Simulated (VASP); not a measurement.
Wanted: the native input for a VASP 6.6.1 run.

| Property | Result |
| --- | --- |
| Task | single point |
| Functional | PBE |
| Potentials or basis | VASP PAW PBE potentials, release 64 (As, Pt) |
| Cutoff | 500 eV |
| k mesh | 8 × 8 × 8 |
| Occupations | gaussian, width 0.1 eV |
| Spin | no spin polarisation |
| Dipole correction | no |
| Further INCAR settings | ALGO = Normal; EDIFF = 1e-06; NBANDS = 35 |

The structure of As3Pt lies in POSCAR:

```
As3Pt
1.0
    5.2756043913      0.0000000000      0.0000000000
    0.0000000000      5.2756043913      0.0000000000
    0.0000000000      0.0000000000      5.2756043913
As Pt
6 2
Direct
    0.0000000000      0.5000000000      0.2500000000
    0.0000000000      0.5000000000      0.7500000000
    0.2500000000      0.0000000000      0.5000000000
    0.7500000000      0.0000000000      0.5000000000
    0.5000000000      0.7500000000      0.0000000000
    0.5000000000      0.2500000000      0.0000000000
    0.0000000000      0.0000000000      0.0000000000
    0.5000000000      0.5000000000      0.5000000000
```

One way to write it, as run:

INCAR

```
SYSTEM = As3Pt
PREC     = Accurate       ! precision mode
ENCUT    = 500            ! plane-wave cutoff, eV
EDIFF    = 1E-6           ! SCF threshold, eV
ISMEAR   = 0              ! smearing method
SIGMA    = 0.1            ! smearing width, eV
LREAL    = .FALSE.        ! projectors in reciprocal space
LASPH    = .TRUE.         ! aspherical terms in the spheres
NELM     = 120            ! most SCF steps
ALGO     = Normal         ! electronic algorithm
ISIF     = 2              ! what is computed and relaxed
LWAVE    = .FALSE.        ! write WAVECAR
LCHARG   = .FALSE.        ! write CHGCAR
GGA      = PE             ! functional
NBANDS   = 35             ! bands
GGA_COMPAT= .FALSE.
```

KPOINTS

```
Automatic mesh
0
G
  8 8 8
  0 0 0
```

Potentials or basis: VASP PAW PBE potentials, release 64 (As, Pt).

Run with:

```sh
$ cat potpaw_PBE.64/As/POTCAR potpaw_PBE.64/Pt/POTCAR > POTCAR
$ mpirun -np 1 vasp_std > vasp.out
```

Results of the run:

| Item | Value |
| --- | --- |
| Pressure | 0.0 GPa |
| Band gap on the k mesh | zero (bands 25 and 26 overlap by 1.01 eV) |

Caveat: spin-orbit coupling is left out, which moves the levels of the heavy elements.

It took 3.9 min on 1 thread of Intel(R) Xeon(R) Processor (Emerald Rapids) (shared host), peak memory 0.32 GiB.
